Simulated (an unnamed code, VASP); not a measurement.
InGaAs2 in VASP and in the unnamed code

The input POSCAR:

```
InGaAs2
1.0
    4.5512445769      0.0000000000      0.0000000000
    0.0000000000      4.5512445769      0.0000000000
    0.0000000000      0.0000000000      5.1380233913
In Ga As
1 1 2
Direct
    0.0000000000      0.0000000000      0.5000000000
    0.5000000000      0.5000000000      0.0000000000
    0.5000000000      0.0000000000      0.7684750000
    0.0000000000      0.5000000000      0.2315250000
```

File INCAR.step1:

```
PREC     = Accurate       # precision mode
ENCUT    = 520            # plane-wave cutoff, eV
ISMEAR   = 0              # smearing method
SIGMA    = 0.03           # smearing width, eV
LREAL    = False          # projectors in reciprocal space
LASPH    = True           # aspherical terms in the spheres
NELM     = 100            # most SCF steps
NBANDS   = 26             # bands
GGA      = PE             # functional
ALGO     = Normal         # electronic algorithm
EDIFF    = 1E-4           # SCF threshold, eV
LWAVE    = True           # write WAVECAR
LCHARG   = False          # write CHGCAR
```

File INCAR.step2:

```
PREC     = Accurate       # precision mode
ENCUT    = 520            # plane-wave cutoff, eV
EDIFF    = 1E-6           # SCF threshold, eV
ISMEAR   = 0              # smearing method
SIGMA    = 0.03           # smearing width, eV
LREAL    = False          # projectors in reciprocal space
LASPH    = True           # aspherical terms in the spheres
NELM     = 100            # most SCF steps
ALGO     = Normal         # electronic algorithm
ISIF     = 2              # what is computed and relaxed
LWAVE    = False          # write WAVECAR
LCHARG   = True           # write CHGCAR
METAGGA  = R2SCAN         # meta-GGA
LMIXTAU  = True         
LELF     = True           # ELF
LVHAR    = True         
NBANDS   = 26             # bands
ISTART   = 1
```

File KPOINTS:

```
Automatic mesh
0
Gamma
  10 10 6
```

Input for the unnamed code:

```yaml
crystal:
  lattice:
    - [4.5512445769, 0.0, 0.0]
    - [0.0, 4.5512445769, 0.0]
    - [0.0, 0.0, 5.1380233913]
  atoms:
    - { symbol: In, position: [0.0, 0.0, 0.5] }
    - { symbol: Ga, position: [0.5, 0.5, 0.0] }
    - { symbol: As, position: [0.5, 0.0, 0.768475] }
    - { symbol: As, position: [0.0, 0.5, 0.231525] }
basis:
  ecutwfc: 500
kpoints:
  mp_grid: { grid: [10, 10, 6] }
hamiltonian:
  xc: r2scan
scf:
  occupations: { method: gaussian, width: 0.03 }
output:
  forces: true
  stress: true
  eigenvalues: true
  write_density: true
  write_potential: true
  elf: true
  volumetric_format: npy
```

Alike in both runs: task single point; functional r2SCAN; k mesh 10 × 10 × 6; occupations gaussian, width 0.03 eV; no spin polarisation.

```csv
,VASP,unnamed code
version,VASP 6.6.1,unnamed code
potentials or method,"VASP PAW PBE potentials, release 64 (In_d, Ga_d, As)","scalar-relativistic, plane waves, PAW"
plane-wave cutoff (eV),520,500
valence electrons in the cell,36,56
```

|  | VASP | unnamed code | unnamed code less VASP |
| --- | --- | --- | --- |
| gap on the k mesh at the Fermi level (eV) | 0.13 | 0.13 | 0.000 |
| least direct gap on the mesh (eV) | 0.44 | 0.45 | +0.006 |
| pressure (GPa) | -3.0 | -3.0 | -0.01 |
| traceless stress, the component that is largest in VASP (GPa) | 4.81 | 4.82 | +0.009 |
| rms of the force components (eV/Å) | 0.060 | 0.060 | -0.0002 |

VASP's potentials were made for PBE, not for r2SCAN. Atom by atom the forces differ by 0.000 eV/Å (rms over components). VASP's potentials hold 36 valence electrons a cell and the unnamed code's 56, so a difference there can come from the potentials and not from the codes.

Run times:

|  | VASP | unnamed code |
| --- | --- | --- |
| wall time | not given | 22 s |
| run on | 1 core | 1 thread |
| processor | Intel Xeon 6975P-C (Granite Rapids) | AMD EPYC 9R45 (Zen 5) |
| launch command | `mpirun -np 1 vasp_std > vasp.out` | `dft run input.yaml --threads 1 --pin off --max-ram 2560MiB --backend cpu --events-out ev --progress --plain --runs-dir out` |

Each time is that of a single run on a shared host, so it is rough. A run may also have computed things that aren't shown. The unnamed code was a development build.
